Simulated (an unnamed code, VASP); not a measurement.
**TePd in VASP and in the unnamed code**

INCAR

```
PREC     = Accurate       # precision mode
ENCUT    = 500            # plane-wave cutoff, eV
EDIFF    = 1E-6           # SCF threshold, eV
ISMEAR   = -1             # smearing method
SIGMA    = 0.05           # smearing width, eV
LREAL    = False          # projectors in reciprocal space
LASPH    = True           # aspherical terms in the spheres
NELM     = 200            # most SCF steps
ALGO     = Normal         # electronic algorithm
ISIF     = 2              # what is computed and relaxed
LWAVE    = False          # write WAVECAR
LCHARG   = True           # write CHGCAR
LMAXMIX  = 4              # l up to which the mixer works
LDAU     = True           # DFT+U
LDAUTYPE = 2            
LDAUL    = 2 -1           # shell
LDAUU    = 1 0            # U, eV
LDAUJ    = 0 0          
LDAUPRINT= 1            
LELF     = True           # ELF
LVHAR    = True         
NBANDS   = 15             # bands
GGA_COMPAT= False
```

The input KPOINTS:

```
regular mesh
0
Gamma
  7 7 7
```

The input POSCAR:

```
TePd
1.0
    3.6310931200      0.0000000000      0.0000000000
    0.0000000000      3.6310931200      0.0000000000
    0.0000000000      0.0000000000      3.6310931200
Pd Te
1 1
Direct
    0.0000000000      0.0000000000      0.0000000000
    0.5000000000      0.5000000000      0.5000000000
```

Contents of input.yaml:

```yaml
crystal:
  lattice:
    - [3.63109312, 0.0, 0.0]
    - [0.0, 3.63109312, 0.0]
    - [0.0, 0.0, 3.63109312]
  atoms:
    - { symbol: Pd, position: [0.0, 0.0, 0.0] }
    - { symbol: Te, position: [0.5, 0.5, 0.5] }
hamiltonian:
  xc: lda
  pseudopotentials: { kind: paw }
  hubbard: { sites: [{ species: Pd, l: d, u_eff: 1.0 }] }
kpoints:
  mp_grid: { grid: [7, 7, 7] }
scf:
  occupations: { method: fermi_dirac, width: 0.05 }
  n_extra_bands: 6
output:
  forces: true
  stress: true
  eigenvalues: true
  dos: { projected: true, de: 0.05, nscf_kmesh: { grid: [11, 11, 11] } }
```

Alike in both runs: functional LDA; k mesh 7 × 7 × 7; occupations fermi-dirac, width 0.05 eV; no spin polarisation; Hubbard terms Pd d U = 1.0 eV.

```csv
,VASP,unnamed code
version,VASP 6.6.1,unnamed code
potentials or method,"VASP PAW LDA potentials, release 64 (Pd, Te)",unnamed-code PAW
plane-wave cutoff (eV),500,420
valence electrons in the cell,16,34
task,single point,projected density of states
```

The unnamed code gave:

* gap on the k mesh at the Fermi level (eV): none
* pressure (GPa): -16.6

Problem. What did VASP give for the same quantities?

Solution. gap on the k mesh at the Fermi level (eV): none; pressure (GPa): -16.7.

LDA's correlation is that of Perdew and Zunger in VASP and of Perdew and Wang (1992) in the unnamed code. The programs project onto different local orbitals, so the same U acts differently, and such runs can settle in different states. A gap of «none» marks a metal or a gap that the smearing closes. VASP's potentials hold 16 valence electrons a cell and the unnamed code's 34, so a difference there can come from the potentials and not from the codes.

Neither program's run includes spin-orbit coupling.

Time and hardware:

|  | VASP | unnamed code |
| --- | --- | --- |
| wall time | not given | 4.1 s |
| run on | 1 core | 2 threads |
| processor | Intel Xeon 8259CL | Intel Xeon Platinum 8259CL (Skylake/Cascade Lake) |
| launch command | `mpirun -np 1 vasp_std > vasp.out` | `dft run input.yaml --threads 2 --pin off --max-ram 5632MiB --backend cpu --events-out ev --progress --plain --runs-dir out` |

Each run was timed once on a host shared with other jobs, which can slow it. A time includes anything else that the run computed. The unnamed code was a development build. These times show the scale of the cost.
